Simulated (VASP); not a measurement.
Set up this calculation in VASP 6.6.1, as the native input.

```yaml
Task: relaxation of cell and atoms
Functional: PBE
Potentials_or_basis: VASP PAW PBE potentials, release 64 (Sn_d, Pt)
Cutoff: 600 eV
k_mesh: 10 × 10 × 10
Occupations: gaussian, width 0.1 eV
Spin: no spin polarisation
Dipole_correction: no
Further_INCAR_settings: ALGO = Fast; EDIFF = 1e-06; IBRION = 2; EDIFFG = -0.01; NSW = 100; ISIF = 3
```

The structure of Sn3Pt lies in POSCAR:

```
Sn3Pt
1.0
    4.4859867342      0.0000000000      0.0000000000
    0.0000000000      4.4859867342      0.0000000000
    0.0000000000      0.0000000000      4.4859867342
Sn Pt
3 1
Direct
    0.0000000000      0.5000000000      0.5000000000
    0.5000000000      0.0000000000      0.5000000000
    0.5000000000      0.5000000000      0.0000000000
    0.0000000000      0.0000000000      0.0000000000
```

One way to write it, as run:

INCAR

```
ALGO     = Fast           # electronic algorithm
EDIFF    = 1E-6           # SCF threshold, eV
EDIFFG   = -0.01          # ionic threshold
ENCUT    = 600            # plane-wave cutoff, eV
GGA      = PE             # functional
IBRION   = 2              # ionic algorithm
ISIF     = 3              # what is computed and relaxed
ISMEAR   = 0              # smearing method
LASPH    = T              # aspherical terms in the spheres
LCHARG   = F              # write CHGCAR
LREAL    = F              # projectors in reciprocal space
LWAVE    = F              # write WAVECAR
NELM     = 100            # most SCF steps
NSW      = 100            # ionic steps
PREC     = Accurate       # precision mode
SIGMA    = 0.1            # smearing width, eV
```

KPOINTS

```
k-points
0
Gamma
  10 10 10
```

Potentials or basis: VASP PAW PBE potentials, release 64 (Sn_d, Pt).

Launch:

```sh
$ cat potpaw_PBE.64/Sn_d/POTCAR potpaw_PBE.64/Pt/POTCAR > POTCAR
$ mpirun -np 1 vasp_std > vasp.out
```

Results of the run:

| Property | Result |
| --- | --- |
| Relaxed volume | 23.32 Å³/atom |
| Relaxed cell | a = 4.535 Å, b = 4.535 Å, c = 4.535 Å, α = 90.00°, β = 90.00°, γ = 90.00° |
| Space group after relaxing (to 0.1 Å) | Pm-3m (No. 221) |
| Energy gained by relaxing | 5.9 meV/atom |
| Ionic steps | 3 |
| Pressure after relaxing | 0.0 GPa |
| Band gap on the k mesh | zero (bands 26 and 27 overlap by 1.83 eV) |

Caveat: spin-orbit coupling is left out, which moves the levels of the heavy elements.

Wall time 2.8 min on 1 thread of Intel(R) Xeon(R) 6975P-C (Granite Rapids) (shared host), peak memory 0.33 GiB.
